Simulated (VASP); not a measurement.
The system is Zn3SnO.

```
Zn Sn O
1.0
     4.96427    0.00000    0.00000
     0.00000    3.20482    0.00000
    -0.35170    0.00000    5.44592
Zn Sn O
3 1 1
Cartesian
  1.3698 1.6024 2.7454
  2.7397 0.0000 5.1832
  4.2563 0.0000 2.1944
  0.5850 1.6024 0.0119
  2.5521 0.0000 3.1531
```

The cell was generated, and may not be a known phase.

- Program: VASP 6.6.1
- Task: relaxation of cell and atoms
- Functional: PBE
- Potentials or basis: VASP PAW PBE potentials, release 64 (Zn, Sn_d, O)
- Cutoff: 600 eV
- k mesh: 6 × 10 × 6
- Occupations: gaussian, width 0.1 eV
- Spin: no spin polarisation

At the start: pressure 0.5 GPa; volume 17.33 Å³/atom.

**Question.** Where does the relaxation end?

**Answer.** Over 12 steps the energy falls by 4.3 meV/atom and the volume is 17.55 Å³/atom (+1.3 %); space group Pm (No. 6, to 0.1 Å) before and after.

The path:
| step | energy change (eV) | largest force (eV/Å) | pressure (GPa) | volume (Å³) |
| --- | --- | --- | --- | --- |
| 1 | 0.0000 | 0.1596 | 0.49 | 86.64 |
| 2 | -0.0104 | 0.1002 | -0.09 | 87.30 |
| 3 | -0.0137 | 0.1669 | -0.59 | 87.93 |
| 4 | -0.0177 | 0.1105 | 0.06 | 87.28 |
| 5 | -0.0178 | 0.1049 | 0.14 | 87.22 |
| 6 | -0.0189 | 0.0576 | 0.09 | 87.32 |
| 7 | -0.0194 | 0.0885 | 0.04 | 87.44 |
| 8 | -0.0202 | 0.0651 | -0.03 | 87.58 |
| 9 | -0.0211 | 0.0405 | -0.21 | 87.98 |
| 10 | -0.0215 | 0.0233 | 0.04 | 87.72 |
| 11 | -0.0215 | 0.0233 | 0.04 | 87.72 |
| 12 | -0.0216 | 0.0083 | 0.00 | 87.75 |

Final structure:
```
Zn Sn O
1.0
     4.89973    0.00000    0.00951
     0.00000    3.20442    0.00000
    -0.33621    0.00000    5.58815
Zn Sn O
3 1 1
Direct
  0.30624 0.50000 0.51136
  0.61932 0.00000 0.94258
  0.89355 0.00000 0.40705
  0.11615 0.50000 0.00377
  0.55475 0.00000 0.57524
```

The PBE cell relaxation behind this (5 atoms in its input) needed 42 min on one MPI rank of Intel Xeon Platinum 8259CL (Skylake/Cascade Lake). Launch command: `mpirun -np 1 vasp_std > vasp.out`. The host was shared with other jobs, which can slow a run.
